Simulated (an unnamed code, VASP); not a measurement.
## Two plane-wave programs on CaB6

File POSCAR:

```
CaB6
1.0
    4.1477324288      0.0000000000      0.0000000000
    0.0000000000      4.1477324288      0.0000000000
    0.0000000000      0.0000000000      4.1477324288
Ca B
1 6
Direct
    0.5000000000      0.5000000000      0.5000000000
    0.0000000000      0.0000000000      0.2982058713
    0.0000000000      0.0000000000      0.7017941287
    0.2982058713      0.0000000000      0.0000000000
    0.7017941287      0.0000000000      0.0000000000
    0.0000000000      0.2982058713      0.0000000000
    0.0000000000      0.7017941287      0.0000000000
```

The input INCAR.step1:

```
SYSTEM = CaB6
PREC     = Accurate       ! precision mode
ENCUT    = 600            ! plane-wave cutoff, eV
ISMEAR   = 0              ! smearing method
SIGMA    = 0.01           ! smearing width, eV
LREAL    = .FALSE.        ! projectors in reciprocal space
LASPH    = .TRUE.         ! aspherical terms in the spheres
NELM     = 100            ! most SCF steps
GGA      = PE             ! functional
ALGO     = Normal         ! electronic algorithm
EDIFF    = 1E-4           ! SCF threshold, eV
LWAVE    = .TRUE.         ! write WAVECAR
LCHARG   = .FALSE.        ! write CHGCAR
```

The input INCAR.step2:

```
SYSTEM = CaB6
PREC     = Accurate       ! precision mode
ENCUT    = 600            ! plane-wave cutoff, eV
EDIFF    = 1E-7           ! SCF threshold, eV
ISMEAR   = 0              ! smearing method
SIGMA    = 0.01           ! smearing width, eV
LREAL    = .FALSE.        ! projectors in reciprocal space
LASPH    = .TRUE.         ! aspherical terms in the spheres
NELM     = 100            ! most SCF steps
ALGO     = Normal         ! electronic algorithm
ISIF     = 3              ! what is computed and relaxed
LWAVE    = .FALSE.        ! write WAVECAR
LCHARG   = .FALSE.        ! write CHGCAR
METAGGA  = R2SCAN         ! meta-GGA
LMIXTAU  = .TRUE.       
IBRION   = 2              ! ionic algorithm
NSW      = 70             ! ionic steps
EDIFFG   = -0.005         ! ionic threshold
ISTART   = 1
```

KPOINTS

```
regular mesh
0
G
  8 8 8
  0 0 0
```

Input for the unnamed code:

```yaml
crystal:
  lattice:
    - [4.1477324288, 0.0, 0.0]
    - [0.0, 4.1477324288, 0.0]
    - [0.0, 0.0, 4.1477324288]
  atoms:
    - { symbol: Ca, position: [0.5, 0.5, 0.5] }
    - { symbol: B, position: [0.0, 0.0, 0.2982058713] }
    - { symbol: B, position: [0.0, 0.0, 0.7017941287] }
    - { symbol: B, position: [0.2982058713, 0.0, 0.0] }
    - { symbol: B, position: [0.7017941287, 0.0, 0.0] }
    - { symbol: B, position: [0.0, 0.2982058713, 0.0] }
    - { symbol: B, position: [0.0, 0.7017941287, 0.0] }
basis:
  ecutwfc: 500
kpoints:
  mp_grid: { grid: [8, 8, 8] }
hamiltonian:
  xc: r2scan
scf:
  occupations: { method: gaussian, width: 0.01 }
output:
  forces: true
  stress: true
  eigenvalues: true
relax:
  adjacent_minimum: "off"
  f_tol: 0.005
  max_steps: 50
  cell: { stress_tol: 0.05 }
```

Alike in both runs: task relaxation of cell and atoms; functional r2SCAN; k mesh 8 × 8 × 8; occupations gaussian, width 0.01 eV; no spin polarisation.

```csv
,VASP,unnamed code
version,VASP 6.6.1,unnamed code
potentials or method,"VASP PAW PBE potentials, release 64 (Ca_sv, B)","scalar-relativistic, plane waves, PAW"
plane-wave cutoff (eV),600,500
valence electrons in the cell,28,28
```

The unnamed code gave:

* gap on the k mesh at the Fermi level, each at its own relaxed structure (eV): 0.07
* relaxed volume (Å³/atom): 10.11
* relaxed length of the cell vector where the two differ most in proportion (Å): 4.137

Which values does VASP return?

gap on the k mesh at the Fermi level, each at its own relaxed structure (eV): 0.07; relaxed volume (Å³/atom): 10.13; relaxed length of the cell vector where the two differ most in proportion (Å): 4.139.

VASP's potentials were made for PBE, not for r2SCAN.

Cost of the runs:

|  | unnamed code | VASP |
| --- | --- | --- |
| wall time | 8.6 s | not given |
| run on | 2 threads | 1 core |
| processor | Intel Xeon 6975P-C (Granite Rapids) | Intel Xeon 6975P-C (Granite Rapids) |
| launch command | `dft run input.yaml --threads 2 --pin off --max-ram 5120MiB --backend cpu --events-out ev --progress --plain --runs-dir out` | `mpirun -np 1 vasp_std > vasp.out` |

Each run was timed once on a shared host, so it is rough. The unnamed code's time covers its whole relaxation, of 5 steps. The unnamed code was a development build. These times show the scale of the cost.
